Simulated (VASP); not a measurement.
Write the native input for VASP 6.6.1 that does the following.

* Task: single point
* Functional: PBE
* Dispersion: D3(BJ)
* Potentials or basis: VASP PAW PBE potentials, release 64 (Pd, O, S)
* Cutoff: 520 eV
* k mesh: 9 × 9 × 1
* Occupations: gaussian, width 0.1 eV
* Spin: no spin polarisation
* Dipole correction: yes
* Further INCAR settings: ALGO = Normal; EDIFF = 1e-06; NBANDS = 18; NELMDL = -8

The structure of PdSO lies in POSCAR:

```
PdSO
1.0
    3.8963887995      0.0000000000      0.0000000000
   -1.9481943998      3.3743716833      0.0000000000
    0.0000000000      0.0000000000     20.7454362124
Pd O S
1 1 1
Direct
    0.0000000000      0.0000000000      0.5006214620
    0.3333333333      0.6666666667      0.4542067956
    0.3333333333      0.6666666667      0.5324272818
```

These files were run (other wordings do the same):

INCAR

```
PREC     = Accurate       # precision mode
ENCUT    = 520            # plane-wave cutoff, eV
EDIFF    = 1E-6           # SCF threshold, eV
ISMEAR   = 0              # smearing method
SIGMA    = 0.1            # smearing width, eV
LREAL    = False          # projectors in reciprocal space
LASPH    = True           # aspherical terms in the spheres
NELM     = 120            # most SCF steps
ALGO     = Normal         # electronic algorithm
ISIF     = 2              # what is computed and relaxed
LWAVE    = False          # write WAVECAR
LCHARG   = False          # write CHGCAR
LDIPOL   = True         
IDIPOL   = 3            
DIPOL    = 0.5 0.5 0.496
GGA      = PE             # functional
IVDW     = 12             # dispersion correction
NBANDS   = 18             # bands
GGA_COMPAT= False        
NELMDL   = -8
```

KPOINTS

```
Automatic mesh
0
Gamma
  9 9 1
```

Potentials or basis: VASP PAW PBE potentials, release 64 (Pd, O, S).

Command:

```sh
$ cat potpaw_PBE.64/Pd/POTCAR potpaw_PBE.64/O/POTCAR potpaw_PBE.64/S/POTCAR > POTCAR
$ mpirun -np 1 vasp_std > vasp.out
```

It gave:

The largest force is 0.075 eV/Å, the band gap on the k mesh is zero (bands 11 and 12 overlap by 0.21 eV) and the dispersion energy per atom is -0.145 eV.

Wall time 2.2 min on 1 thread of Intel Xeon 8481C, on a shared host, peak memory 0.42 GiB.
